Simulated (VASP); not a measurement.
# Te (Pm-3m) in VASP: single point with PBE

Aim: the single point of Te with PBE.

Everything below comes from runs of VASP 6.6.1. Logs are shortened: lines on timing, memory, paths and dates and some standing lists are left out, and cuts for length are marked.

### 1 The cell of the first run

The structure is cubic, space group Pm-3m (No. 221). The conventional cell has a = 3.263 Å, b = 3.263 Å, c = 3.263 Å, α = 90.00°, β = 90.00°, γ = 90.00°. Te (site symmetry m-3m) has 6 Te at 3.26 Å within 4.3 Å.

This isn't the form of Te at room conditions, which is trigonal, of chains.

### 2 Single point, PBE (34.74 Å³/atom)

File INCAR:

```
SYSTEM = Te
  PREC = Accurate
  ENCUT = 500
  EDIFF = 1E-6
  ISMEAR = -1
  SIGMA = 0.03
  LREAL = .FALSE.
  LASPH = .TRUE.
  NELM = 120
  ALGO = Normal
  ISIF = 2
  LWAVE = .FALSE.
  LCHARG = .TRUE.
  GGA = PE
  LELF = .TRUE.
  LVHAR = .TRUE.
  NBANDS = 9
  GGA_COMPAT = .FALSE.
```

File KPOINTS:

```
regular mesh
0
G
  11 11 11
  0 0 0
```

File POSCAR:

```
Te
1.0
    3.2628070856      0.0000000000      0.0000000000
    0.0000000000      3.2628070856      0.0000000000
    0.0000000000      0.0000000000      3.2628070856
Te
1
Direct
    0.0000000000      0.0000000000      0.0000000000
```

Potentials or basis: VASP PAW PBE potentials, release 64 (Te).

On the command line:

```console
cat potpaw_PBE.64/Te/POTCAR > POTCAR
mpirun -np 1 vasp_std > vasp.out
```

OUTCAR:

```text
SYSTEM = Te
   PREC = Accurate
   ENCUT = 500
   EDIFF = 1E-6
   ISMEAR = -1
   LREAL = .FALSE.
   LASPH = .TRUE.
   NELM = 120
   ISIF = 2
   GGA = PE

 ion  position               nearest neighbor table
   1  0.000  0.000  0.000-

  LATTYP: Found a simple cubic cell.
 ALAT       =     3.2628070856

  Lattice vectors:

 A1 = (   3.2628070856,   0.0000000000,   0.0000000000)
 A2 = (   0.0000000000,   3.2628070856,   0.0000000000)
 A3 = (   0.0000000000,   0.0000000000,   3.2628070856)

Analysis of symmetry for initial positions (statically):
=====================================================================
 Subroutine PRICEL returns:
 Original cell was already a primitive cell.

 Routine SETGRP: Setting up the symmetry group for a
 simple cubic supercell.

 Subroutine GETGRP returns: Found 48 space group operations
 (whereof 48 operations were pure point group operations)
 out of a pool of 48 trial point group operations.

The static configuration has the point symmetry O_h .

Analysis of symmetry for dynamics (positions and initial velocities):
=====================================================================
 Subroutine PRICEL returns:
 Original cell was already a primitive cell.

 Routine SETGRP: Setting up the symmetry group for a
 simple cubic supercell.

 Subroutine GETGRP returns: Found 48 space group operations
 (whereof 48 operations were pure point group operations)
 out of a pool of 48 trial point group operations.

The dynamic configuration has the point symmetry O_h .

 Subroutine INISYM returns: Found 48 space group operations
 (whereof 48 operations are pure point group operations),
 and found     1 'primitive' translations

----------------------------------------------------------------------------------------

                                     Primitive cell

  volume of cell :      34.7356

  direct lattice vectors                    reciprocal lattice vectors
     3.262807086  0.000000000  0.000000000     0.306484562  0.000000000  0.000000000
     0.000000000  3.262807086  0.000000000     0.000000000  0.306484562  0.000000000
     0.000000000  0.000000000  3.262807086     0.000000000  0.000000000  0.306484562

  length of vectors
     3.262807086  3.262807086  3.262807086     0.306484562  0.306484562  0.306484562

  position of ions in fractional coordinates (direct lattice)
     0.000000000  0.000000000  0.000000000

  ion indices of the primitive-cell ions
   primitive index   ion index
                 1           1

----------------------------------------------------------------------------------------

 KPOINTS: regular mesh

Automatic generation of k-mesh.
 Grid dimensions read from file:
 generate k-points for:   11   11   11

 Generating k-lattice:

  Cartesian coordinates                     Fractional coordinates (reciprocal lattice)
     0.027862233  0.000000000  0.000000000     0.090909091  0.000000000  0.000000000
     0.000000000  0.027862233  0.000000000     0.000000000  0.090909091  0.000000000
     0.000000000  0.000000000  0.027862233     0.000000000  0.000000000  0.090909091

  Length of vectors
     0.027862233  0.027862233  0.027862233

  Shift w.r.t. Gamma in fractional coordinates (k-lattice)
     0.000000000  0.000000000  0.000000000

 Subroutine IBZKPT returns following result:
 ===========================================

 Found     56 irreducible k-points:

 Following reciprocal coordinates:
            Coordinates               Weight
  0.000000  0.000000  0.000000      1.000000
  0.090909  0.000000  0.000000      6.000000
  0.181818  0.000000  0.000000      6.000000
  0.272727  0.000000  0.000000      6.000000
  0.363636  0.000000  0.000000      6.000000
  0.454545  0.000000  0.000000      6.000000
[... 16 lines left out ...]
  0.181818  0.090909  0.090909     24.000000
  0.272727  0.090909  0.090909     24.000000
 [... further k-points ...]
   k-points           NKPTS =     56   k-points in BZ     NKDIM =     56   number of bands    NBANDS=      9
   number of dos      NEDOS =    301   number of ions     NIONS =      1
   total plane-waves  NPLWV =  13824
   dimension x,y,z NGX =    24 NGY =   24 NGZ =   24
   dimension x,y,z NGXF=    48 NGYF=   48 NGZF=   48
   ions per type =               1
   NGX,Y,Z   is equivalent  to a cutoff of  12.23, 12.23, 12.23 a.u.
   NGXF,Y,Z  is equivalent  to a cutoff of  24.46, 24.46, 24.46 a.u.
 SYSTEM =  Te
   PREC   = accura    normal or accurate (medium, high low for compatibility)
   ISTART =      0    job   : 0-new  1-cont  2-samecut
   ICHARG =      2    charge: 1-file 2-atom 10-const
   ISPIN  =      1    spin polarized calculation?
   LNONCOLLINEAR =      F non collinear calculations
   LSORBIT =      F    spin-orbit coupling
   LASPH  =      T    aspherical Exc in radial PAW
   ENCUT  =  500.0 eV  36.75 Ry    6.06 a.u.   5.95  5.95  5.95*2*pi/ulx,y,z
   NELM   =    120;   NELMIN=  2; NELMDL= -5     # of ELM steps
   EDIFF  = 0.1E-05   stopping-criterion for ELM
   LREAL  =      F    real-space projection
   EDIFFG = 0.1E-04   stopping-criterion for IOM
   NSW    =      0    number of steps for IOM
   IBRION =     -1    ionic relax: 0-MD 1-quasi-New 2-CG
   NFREE  =      0    steps in history (QN), initial steepest desc. (CG)
   ISIF   =      2    stress and relaxation
   ISYM   =      2    0-nonsym 1-usesym 2-fastsym
   POTIM  = 0.5000    time-step for ionic-motion
   TEBEG  =    0.0;   TEEND  =   0.0 temperature during run
   PSTRESS=    0.0 pullay stress
   NELECT =       6.0000    total number of electrons
   NUPDOWN=      -1.0000    fix difference up-down
   EMIN   =  10.00;   EMAX   =-10.00  energy-range for DOS
   EFERMI =   0.00;   METHOD = LEGACY
   ISMEAR =    -1;   SIGMA  =   0.03  broadening in eV -4-tet -1-fermi 0-gaus
   EFERMI_NEDOS =   21; number of points for ismear=-14 and -15
   IALGO  =     38    algorithm
   IMIX   =      4    mixing-type and parameters
     AMIX     =   0.40;   BMIX     =  1.00
     AMIX_MAG =   1.60;   BMIX_MAG =  1.00
  volume/ion in A,a.u.               =      34.74       234.41
  Fermi-wavevector in a.u.,A,eV,Ry     =   0.911732  1.722924 11.309913  0.831255
  Thomas-Fermi vector in A             =   2.036046
   LORBIT       =      0    0 simple, 1 ext, 2 COOP (PROOUT), +10 PAW based schemes
   GGA     = PE    functional components
   LHFCALC =     F    Hartree Fock is set to
   AEXX    =    0.0000 exact exchange contribution
   IVDW    =     0    specifies the selected vdW correction
   LEPSILON=     F    determine dielectric tensor
   LRPA    =     F    only Hartree local field effects (RPA)
 non-spin polarized calculation
  energy-cutoff  :      500.00
  volume of cell :       34.74
 maximum number of plane-waves:       903
 NGX is ok and might be reduce to    24
   NGX = 11   NGY = 11   NGZ = 11

 number of electron       6.0000000 magnetization

 Free energy of the ion-electron system (eV)
  ---------------------------------------------------
  ext. energy  EPLUGINS =         0.00000000
  ---------------------------------------------------
  free energy    TOTEN  =        -3.08630427 eV

  energy without entropy =       -3.08475189  energy(sigma->0) =       -3.08552808

 E-fermi :   5.6252     XC(G=0):  -9.0214

 val. band max:        5.5804941166   @ k =   0.3636   0.1818   0.1818
 cond. band min:       5.6663717060   @ k =   0.4545   0.1818   0.1818
 fundamental gap:      0.0858775894
 Fermi energy:         5.6251924822

 k-point     1 :       0.0000    0.0000    0.0000
  band No.  band energies     occupation
      1      -7.4920      2.00000
      2       6.7833      0.00000
      3       6.7833      0.00000
      4       6.7833      0.00000
      5      11.7868      0.00000
      6      11.7868      0.00000
      7      11.9287      0.00000
      8      22.6647      0.00000
      9      22.6647      0.00000

 k-point     2 :       0.0909    0.0000    0.0000
  band No.  band energies     occupation
      1      -7.4031      2.00000
      2       5.8280      0.00231
      3       6.8621      0.00000
      4       6.8621      0.00000
      5      11.8731      0.00000
      6      11.9789      0.00000
      7      12.9868      0.00000
      8      21.1707      0.00000
      9      21.1707      0.00000

 k-point     3 :       0.1818    0.0000    0.0000
  band No.  band energies     occupation
      1      -7.1462      2.00000
      2       4.0870      2.00000
      3       7.0848      0.00000
      4       7.0848      0.00000
      5      12.1264      0.00000
      6      12.2871      0.00000
      7      15.2626      0.00000
      8      19.4612      0.00000
      9      19.4612      0.00000

 k-point     4 :       0.2727    0.0000    0.0000
  band No.  band energies     occupation
      1      -6.7571      2.00000
      2       2.4032      2.00000
      3       7.4064      0.00000
      4       7.4064      0.00000
      5      12.5249      0.00000
      6      12.7981      0.00000
      7      17.3115      0.00000
      8      17.9929      0.00000
      9      17.9929      0.00000
[... 205 lines left out ...]
 k-point    22 :       0.0909    0.0909    0.0909
  band No.  band energies     occupation
      1      -7.2253      2.00000
      2       5.9835      0.00001
      3       5.9835      0.00001
      4       6.0113      0.00001
      5      13.1147      0.00000
      6      13.1147      0.00000
      7      13.2148      0.00000
      8      19.8298      0.00000
      9      19.8323      0.00000

 k-point    23 :       0.1818    0.0909    0.0909
  band No.  band energies     occupation
      1      -6.9682      2.00000
      2       4.2576      2.00000
      3       6.2122      0.00000
      4       6.2425      0.00000
      5      13.3530      0.00000
      6      13.4126      0.00000
      7      15.3038      0.00000
      8      18.0494      0.00000
      9      18.3196      0.00000

 k-point    24 :       0.2727    0.0909    0.0909
  band No.  band energies     occupation
      1      -6.5790      2.00000
      2       2.5761      2.00000
      3       6.5458      0.00000
      4       6.5974      0.00000
      5      13.7079      0.00000
      6      13.7184      0.00000
      7      16.1437      0.00000
      8      16.5243      0.00000
      9      18.6843      0.00000

 [... further k-points ...]
[... 5 lines left out ...]
  --------------------------------------------------------------------------------------
  -------------------------------------------------------------------------------------
  Total       -0.5620725     -0.5620725     -0.5620725     -0.0000000     -0.0000000     -0.0000000
  in kB      -25.9255951    -25.9255951    -25.9255951     -0.0000000     -0.0000000     -0.0000000
  external PRESSURE =     -25.9255951 kB  Pullay stress =       0.0000000 kB

 VOLUME and BASIS-vectors are now :
 -----------------------------------------------------------------------------
  energy-cutoff  :      500.00
  volume of cell :       34.74
      direct lattice vectors                 reciprocal lattice vectors
     3.262807086  0.000000000  0.000000000     0.306484562  0.000000000  0.000000000
     0.000000000  3.262807086  0.000000000     0.000000000  0.306484562  0.000000000
     0.000000000  0.000000000  3.262807086     0.000000000  0.000000000  0.306484562

 POSITION                                       TOTAL-FORCE (eV/Angst)
 -----------------------------------------------------------------------------------
      0.00000      0.00000      0.00000         0.000000      0.000000      0.000000
 -----------------------------------------------------------------------------------
    total drift:                               -0.000000      0.000000     -0.000000

  FREE ENERGIE OF THE ION-ELECTRON SYSTEM (eV)
  ---------------------------------------------------
  free  energy   TOTEN  =        -3.0863042725 eV

  energy  without entropy=       -3.0847518906  energy(sigma->0) =       -3.08552808
```

It took 12 s on 1 thread of Intel Xeon 8259CL, shared host; peak memory 0.11 GiB.

Results:

```
Free energy            : -3.0863 eV
Pressure               : -2.6 GPa
Band gap on the k mesh : zero (bands 3 and 4 overlap by 4.99 eV)
```

Caveat: spin-orbit coupling is left out, which moves the levels of the heavy elements.

The gap in the log of VASP goes by the Fermi energy; the results here count the filled bands.